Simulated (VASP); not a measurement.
Set up this calculation in VASP 6.6.1, as the native input.

* Task: single point
* Functional: LDA
* Potentials or basis: VASP PAW LDA potentials, release 64 (Ba_sv, Ti_sv, O_h)
* Cutoff: 1340 eV
* k mesh: 6 × 6 × 6
* Occupations: fermi-dirac, width 0.02 eV
* Spin: no spin polarisation
* Dipole correction: no
* Further INCAR settings: ALGO = Normal; EDIFF = 1e-06; NBANDS = 28

The structure of BaTiO3 lies in POSCAR:

```
BaTiO3
1.0
    2.7879719342      1.6096363467      2.2804605723
   -2.7879719342      1.6096363467      2.2804605723
    0.0000000000     -3.2192726934      2.2804605722
Ba Ti O
1 1 3
Direct
   -0.0009214572     -0.0009214572     -0.0009214572
    0.4902389182      0.4902389182      0.4902389182
    0.5085430267      0.5085430267      0.0127964857
    0.0127964857      0.5085430267      0.5085430267
    0.5085430267      0.0127964857      0.5085430267
```

The input as run:

INCAR

```
PREC = Accurate
ENCUT = 1340
EDIFF = 1E-6
ISMEAR = -1
SIGMA = 0.02
LREAL = F
LASPH = T
NELM = 120
ALGO = Normal
ISIF = 2
LWAVE = F
LCHARG = F
GGA = CA
NBANDS = 28
GGA_COMPAT = F
```

KPOINTS

```
Automatic mesh
0
Gamma
  6 6 6
```

Potentials or basis: VASP PAW LDA potentials, release 64 (Ba_sv, Ti_sv, O_h).

The run is started by

```console
$ cat potpaw_LDA.64/Ba_sv/POTCAR potpaw_LDA.64/Ti_sv/POTCAR potpaw_LDA.64/O_h/POTCAR > POTCAR
$ mpirun -np 1 vasp_std > vasp.out
```

Results of the run:

- Pressure: 2.2 GPa
- Largest force: 0.063 eV/Å
- Band gap on the k mesh: 2.10 eV (least direct gap 2.34 eV)

Caveat: spin-orbit coupling is left out, which moves the levels of the heavy elements.

It took 3.4 min on 1 thread of Intel(R) Xeon(R) Platinum 8259CL CPU @ 2.50GHz (Skylake/Cascade Lake), on a shared host, peak memory 0.42 GiB.
